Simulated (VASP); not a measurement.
Set up this calculation in VASP 6.6.1, as the native input.

```
Task                   : single point
Functional             : PBE
Dispersion             : D3(BJ)
Potentials or basis    : VASP PAW PBE potentials, release 64 (Ga_d, P)
Cutoff                 : 400 eV
k mesh                 : 9 × 9 × 1
Occupations            : gaussian, width 0.05 eV
Spin                   : no spin polarisation
Dipole correction      : yes
Further INCAR settings : ALGO = Normal; EDIFF = 1e-06; NBANDS = 26; NELMDL = -8
```

The structure of GaP lies in POSCAR:

```
GaP
1.0
    3.8812078748      0.0000000000      0.0000000000
   -1.9406039374      3.3612246170      0.0000000000
    0.0000000000      0.0000000000     18.2936109799
Ga P
2 2
Direct
    0.3333333333      0.6666666667      0.2676784532
    0.6666666667      0.3333333333      0.5386367399
    0.6666666667      0.3333333333      0.2459875202
    0.3333333333      0.6666666667      0.5169458069
```

The input as run:

INCAR

```
ALGO = Normal
DIPOL = 0.5 0.5 0.392
EDIFF = 1E-6
ENCUT = 400
GGA = PE
GGA_COMPAT = False
IDIPOL = 3
ISIF = 2
ISMEAR = 0
IVDW = 12
LASPH = True
LCHARG = True
LDIPOL = True
LELF = True
LREAL = False
LVACPOTAV = True
LVHAR = True
LWAVE = False
NBANDS = 26
NELM = 120
NELMDL = -8
PREC = Accurate
SIGMA = 0.05
```

KPOINTS

```
k-points
0
Gamma
  9 9 1
```

Potentials or basis: VASP PAW PBE potentials, release 64 (Ga_d, P).

Run with:

```console
$ cat potpaw_PBE.64/Ga_d/POTCAR potpaw_PBE.64/P/POTCAR > POTCAR
$ mpirun -np 1 vasp_std > vasp.out
```

Results of the run:

```yaml
Largest_force: 0.069 eV/Å
Band_gap_on_the_k_mesh: 0.92 eV (least direct gap 1.33 eV)
Dispersion_energy_per_atom: -0.155 eV
```

Run time: 100 s on 1 thread of Intel Xeon 8259CL (shared host), peak memory 0.31 GiB.
